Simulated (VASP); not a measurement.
# Ge (P6_3/mmc) in VASP: single point with PBEsol

Aim: the single point of Ge with PBEsol.

Everything below comes from runs of VASP 6.6.1. Logs are shortened: lines on timing, memory, paths and dates and some standing lists are left out, and cuts for length are marked.

### Step 1. The cell of the first run

Symmetry: P6_3/mmc, No. 194, hexagonal system. The conventional cell has a = 3.998 Å, b = 3.998 Å, c = 6.599 Å, α = 90.00°, β = 90.00°, γ = 120.00°. Within 3.2 Å of Ge (site symmetry 3m) lie 4 Ge at 2.45 to 2.47 Å.

This isn't the form of Ge at room conditions, which is diamond.

### Step 2. Single point, PBEsol

INCAR reads:

```
PREC = Accurate
ENCUT = 500
EDIFF = 1E-6
ISMEAR = -1
SIGMA = 0.05
LREAL = F
LASPH = T
NELM = 120
ALGO = Normal
ISIF = 2
LWAVE = F
LCHARG = T
GGA = PS
LELF = T
LVHAR = T
NBANDS = 36
GGA_COMPAT = F
```

KPOINTS reads:

```
Automatic mesh
0
Gamma
  7 7 4
```

POSCAR reads:

```
Ge
1.0
    3.9975860000      0.0000000000      0.0000000000
   -1.9987930000      3.4620110298      0.0000000000
    0.0000000000      0.0000000000      6.5993780000
Ge
4
Direct
    0.6666666667      0.3333333333      0.0629000000
    0.3333333333      0.6666666667      0.5629000000
    0.6666666667      0.3333333333      0.4371000000
    0.3333333333      0.6666666667      0.9371000000
```

Potentials or basis: VASP PAW PBE potentials, release 64 (Ge_d).

Launch:

```bash
$ cat potpaw_PBE.64/Ge_d/POTCAR > POTCAR
$ mpirun -np 1 vasp_std > vasp.out
```

OUTCAR:

```text
PREC = Accurate
   ENCUT = 500
   EDIFF = 1E-6
   ISMEAR = -1
   LREAL = F
   LASPH = T
   NELM = 120
   ISIF = 2
   GGA = PS

 ion  position               nearest neighbor table
   1  0.667  0.333  0.063-   4 2.45   4 2.45   4 2.45   3 2.47
   2  0.333  0.667  0.563-   3 2.45   3 2.45   3 2.45   4 2.47
   3  0.667  0.333  0.437-   2 2.45   2 2.45   2 2.45   1 2.47
   4  0.333  0.667  0.937-   1 2.45   1 2.45   1 2.45   2 2.47

  LATTYP: Found a hexagonal cell.
 ALAT       =     3.9975860000
 C/A-ratio  =     1.6508407824

  Lattice vectors:

 A1 = (   3.9975860000,   0.0000000000,   0.0000000000)
 A2 = (  -1.9987930000,   3.4620110298,   0.0000000000)
 A3 = (   0.0000000000,   0.0000000000,   6.5993780000)

Analysis of symmetry for initial positions (statically):
=====================================================================
 Subroutine PRICEL returns:
 Original cell was already a primitive cell.

 Routine SETGRP: Setting up the symmetry group for a
 hexagonal supercell.

 Subroutine GETGRP returns: Found 24 space group operations
 (whereof 12 operations were pure point group operations)
 out of a pool of 24 trial point group operations.

The static configuration has the point symmetry D_3d.
 The point group associated with its full space group is D_6h.

Analysis of symmetry for dynamics (positions and initial velocities):
=====================================================================
 Subroutine PRICEL returns:
 Original cell was already a primitive cell.

 Routine SETGRP: Setting up the symmetry group for a
 hexagonal supercell.

 Subroutine GETGRP returns: Found 24 space group operations
 (whereof 12 operations were pure point group operations)
 out of a pool of 24 trial point group operations.

The dynamic configuration has the point symmetry D_3d.
 The point group associated with its full space group is D_6h.

 Subroutine INISYM returns: Found 24 space group operations
 (whereof 12 operations are pure point group operations),
 and found     1 'primitive' translations

----------------------------------------------------------------------------------------

                                     Primitive cell

  volume of cell :      91.3333

  direct lattice vectors                    reciprocal lattice vectors
     3.997586000  0.000000000  0.000000000     0.250150966  0.144424728  0.000000000
    -1.998793000  3.462011030  0.000000000     0.000000000  0.288849455  0.000000000
     0.000000000  0.000000000  6.599378000     0.000000000  0.000000000  0.151529432

  length of vectors
     3.997586000  3.997586000  6.599378000     0.288849455  0.288849455  0.151529432

  position of ions in fractional coordinates (direct lattice)
     0.666666667  0.333333333  0.062900000
     0.333333333  0.666666667  0.562900000
     0.666666667  0.333333333  0.437100000
     0.333333333  0.666666667  0.937100000

  ion indices of the primitive-cell ions
   primitive index   ion index
                 1           1
                 2           2
                 3           3
                 4           4

----------------------------------------------------------------------------------------

 KPOINTS: Automatic mesh

Automatic generation of k-mesh.
 Grid dimensions read from file:
 generate k-points for:    7    7    4

 Generating k-lattice:

  Cartesian coordinates                     Fractional coordinates (reciprocal lattice)
     0.035735852  0.020632104  0.000000000     0.142857143  0.000000000  0.000000000
     0.000000000  0.041264208  0.000000000     0.000000000  0.142857143  0.000000000
     0.000000000  0.000000000  0.037882358     0.000000000  0.000000000  0.250000000

  Length of vectors
     0.041264208  0.041264208  0.037882358

  Shift w.r.t. Gamma in fractional coordinates (k-lattice)
     0.000000000  0.000000000  0.000000000

 Subroutine IBZKPT returns following result:
 ===========================================

 Found     24 irreducible k-points:

 Following reciprocal coordinates:
            Coordinates               Weight
  0.000000  0.000000  0.000000      1.000000
  0.142857  0.000000  0.000000      6.000000
  0.285714 -0.000000  0.000000      6.000000
  0.428571 -0.000000  0.000000      6.000000
  0.142857  0.142857  0.000000      6.000000
  0.285714  0.142857  0.000000     12.000000
[... 16 lines left out ...]
  0.428571  0.142857  0.500000      6.000000
  0.285714  0.285714  0.500000      6.000000
   k-points           NKPTS =     24   k-points in BZ     NKDIM =     24   number of bands    NBANDS=     36
   number of dos      NEDOS =    301   number of ions     NIONS =      4
   total plane-waves  NPLWV =  43200
   dimension x,y,z NGX =    30 NGY =   30 NGZ =   48
   dimension x,y,z NGXF=    60 NGYF=   60 NGZF=   96
   ions per type =               4
   NGX,Y,Z   is equivalent  to a cutoff of  12.48, 12.48, 12.09 a.u.
   NGXF,Y,Z  is equivalent  to a cutoff of  24.95, 24.95, 24.18 a.u.
 SYSTEM =  unknown system
   PREC   = accura    normal or accurate (medium, high low for compatibility)
   ISTART =      0    job   : 0-new  1-cont  2-samecut
   ICHARG =      2    charge: 1-file 2-atom 10-const
   ISPIN  =      1    spin polarized calculation?
   LNONCOLLINEAR =      F non collinear calculations
   LSORBIT =      F    spin-orbit coupling
   LASPH  =      T    aspherical Exc in radial PAW
   ENCUT  =  500.0 eV  36.75 Ry    6.06 a.u.   7.29  7.29 12.03*2*pi/ulx,y,z
   NELM   =    120;   NELMIN=  2; NELMDL= -5     # of ELM steps
   EDIFF  = 0.1E-05   stopping-criterion for ELM
   LREAL  =      F    real-space projection
   EDIFFG = 0.1E-04   stopping-criterion for IOM
   NSW    =      0    number of steps for IOM
   IBRION =     -1    ionic relax: 0-MD 1-quasi-New 2-CG
   NFREE  =      0    steps in history (QN), initial steepest desc. (CG)
   ISIF   =      2    stress and relaxation
   ISYM   =      2    0-nonsym 1-usesym 2-fastsym
   POTIM  = 0.5000    time-step for ionic-motion
   TEBEG  =    0.0;   TEEND  =   0.0 temperature during run
   PSTRESS=    0.0 pullay stress
   NELECT =      56.0000    total number of electrons
   NUPDOWN=      -1.0000    fix difference up-down
   EMIN   =  10.00;   EMAX   =-10.00  energy-range for DOS
   EFERMI =   0.00;   METHOD = LEGACY
   ISMEAR =    -1;   SIGMA  =   0.05  broadening in eV -4-tet -1-fermi 0-gaus
   EFERMI_NEDOS =   21; number of points for ismear=-14 and -15
   IALGO  =     38    algorithm
   IMIX   =      4    mixing-type and parameters
     AMIX     =   0.40;   BMIX     =  1.00
     AMIX_MAG =   1.60;   BMIX_MAG =  1.00
  volume/ion in A,a.u.               =      22.83       154.09
  Fermi-wavevector in a.u.,A,eV,Ry     =   1.390788  2.628209 26.317648  1.934293
  Thomas-Fermi vector in A             =   2.514690
   LORBIT       =      0    0 simple, 1 ext, 2 COOP (PROOUT), +10 PAW based schemes
   GGA     = PS    functional components
   LHFCALC =     F    Hartree Fock is set to
   AEXX    =    0.0000 exact exchange contribution
   IVDW    =     0    specifies the selected vdW correction
   LEPSILON=     F    determine dielectric tensor
   LRPA    =     F    only Hartree local field effects (RPA)
 non-spin polarized calculation
  energy-cutoff  :      500.00
  volume of cell :       91.33
 maximum number of plane-waves:      2364
 NGX is ok and might be reduce to    30

 number of electron      56.0000081 magnetization

 Free energy of the ion-electron system (eV)
  ---------------------------------------------------
  ext. energy  EPLUGINS =         0.00000000
  ---------------------------------------------------
  free energy    TOTEN  =       -19.66697210 eV

  energy without entropy =      -19.66546610  energy(sigma->0) =      -19.66621910

 E-fermi :   4.8227     XC(G=0): -10.0818

 val. band max:        4.7914202188   @ k =   0.0000   0.0000   0.0000
 cond. band min:       4.8952850901   @ k =   0.0000   0.0000   0.2500
 fundamental gap:      0.1038648713
 Fermi energy:         4.8227087170

 k-point     1 :       0.0000    0.0000    0.0000
  band No.  band energies     occupation
      1     -20.0095      2.00000
      2     -20.0095      2.00000
      3     -19.9714      2.00000
      4     -19.9712      2.00000
      5     -19.9712      2.00000
      6     -19.9584      2.00000
[... 28 lines left out ...]
     35       9.3680      0.00000
     36      10.7757      0.00000

 k-point     2 :       0.1429    0.0000    0.0000
  band No.  band energies     occupation
      1     -20.0202      2.00000
      2     -20.0132      2.00000
      3     -19.9823      2.00000
      4     -19.9776      2.00000
      5     -19.9707      2.00000
      6     -19.9458      2.00000
[... 28 lines left out ...]
     35      10.2179      0.00000
     36      10.7482      0.00000

 k-point     3 :       0.2857   -0.0000    0.0000
  band No.  band energies     occupation
      1     -20.0289      2.00000
      2     -20.0176      2.00000
      3     -19.9980      2.00000
      4     -19.9870      2.00000
      5     -19.9638      2.00000
      6     -19.9338      2.00000
[... 28 lines left out ...]
     35      11.6522      0.00000
     36      11.7254      0.00000

 k-point     4 :       0.4286   -0.0000    0.0000
  band No.  band energies     occupation
      1     -20.0260      2.00000
      2     -20.0188      2.00000
      3     -20.0119      2.00000
      4     -19.9919      2.00000
      5     -19.9496      2.00000
      6     -19.9288      2.00000
[... 28 lines left out ...]
     35      11.9990      0.00000
     36      13.1103      0.00000

 k-point     5 :       0.1429    0.1429    0.0000
  band No.  band energies     occupation
      1     -20.0264      2.00000
      2     -20.0207      2.00000
      3     -19.9920      2.00000
      4     -19.9888      2.00000
      5     -19.9621      2.00000
      6     -19.9384      2.00000
[... 655 lines left out ...]
 k-point    22 :       0.2857    0.1429    0.5000
  band No.  band energies     occupation
      1     -20.0139      2.00000
      2     -20.0139      2.00000
      3     -20.0023      2.00000
      4     -20.0023      2.00000
      5     -19.9473      2.00000
      6     -19.9473      2.00000
[... 28 lines left out ...]
     35      11.0170      0.00000
     36      11.0170      0.00000

 k-point    23 :       0.4286    0.1429    0.5000
  band No.  band energies     occupation
      1     -20.0163      2.00000
      2     -20.0163      2.00000
      3     -20.0021      2.00000
      4     -20.0021      2.00000
      5     -19.9411      2.00000
      6     -19.9411      2.00000
[... 28 lines left out ...]
     35      12.7936      0.00000
     36      12.7936      0.00000

 k-point    24 :       0.2857    0.2857    0.5000
  band No.  band energies     occupation
      1     -20.0233      2.00000
      2     -20.0233      2.00000
      3     -20.0023      2.00000
      4     -20.0023      2.00000
      5     -19.9377      2.00000
      6     -19.9377      2.00000
[... 28 lines left out ...]
     35      10.8533      0.00000
     36      10.8533      0.00000

------------------------ aborting loop because EDIFF is reached ----------------------------------------

  FORCE on cell =-STRESS in cart. coord.  units (eV):
  Direction    XX          YY          ZZ          XY          YZ          ZX
  --------------------------------------------------------------------------------------
  -------------------------------------------------------------------------------------
  Total       -0.0163275     -0.0163275     -0.2633819      0.0000000      0.0000000      0.0000000
  in kB       -0.2864184     -0.2864184     -4.6202682      0.0000000      0.0000000      0.0000000
  external PRESSURE =      -1.7310350 kB  Pullay stress =       0.0000000 kB

 VOLUME and BASIS-vectors are now :
 -----------------------------------------------------------------------------
  energy-cutoff  :      500.00
  volume of cell :       91.33
      direct lattice vectors                 reciprocal lattice vectors
     3.997586000  0.000000000  0.000000000     0.250150966  0.144424728  0.000000000
    -1.998793000  3.462011030  0.000000000     0.000000000  0.288849455  0.000000000
     0.000000000  0.000000000  6.599378000     0.000000000  0.000000000  0.151529432

 POSITION                                       TOTAL-FORCE (eV/Angst)
 -----------------------------------------------------------------------------------
      1.99879      1.15400      0.41510        -0.000000      0.000000      0.003089
     -0.00000      2.30801      3.71479         0.000000     -0.000000      0.003089
      1.99879      1.15400      2.88459        -0.000000      0.000000     -0.003089
     -0.00000      2.30801      6.18428         0.000000     -0.000000     -0.003089
 -----------------------------------------------------------------------------------
    total drift:                                0.000000     -0.000000      0.000000

  FREE ENERGIE OF THE ION-ELECTRON SYSTEM (eV)
  ---------------------------------------------------
  free  energy   TOTEN  =       -19.6669720989 eV

  energy  without entropy=      -19.6654660968  energy(sigma->0) =      -19.66621910
```

Wall time 56 s (1 thread of Intel Xeon 8481C, shared host); peak memory 0.22 GiB.

What came out:

- Free energy: -19.6670 eV
- Pressure: -0.2 GPa
- Largest force: 0.003 eV/Å
- Band gap on the k mesh: 0.10 eV (least direct gap 0.16 eV)

Forces on the atoms (eV/Å):
```
Ge   0.000  0.000  0.003
Ge   0.000  0.000  0.003
Ge   0.000  0.000 -0.003
Ge   0.000  0.000 -0.003
```

Caveat: the PAW data sets were made with another functional, which shifts forces and pressure a little. A k mesh can miss the band edges.
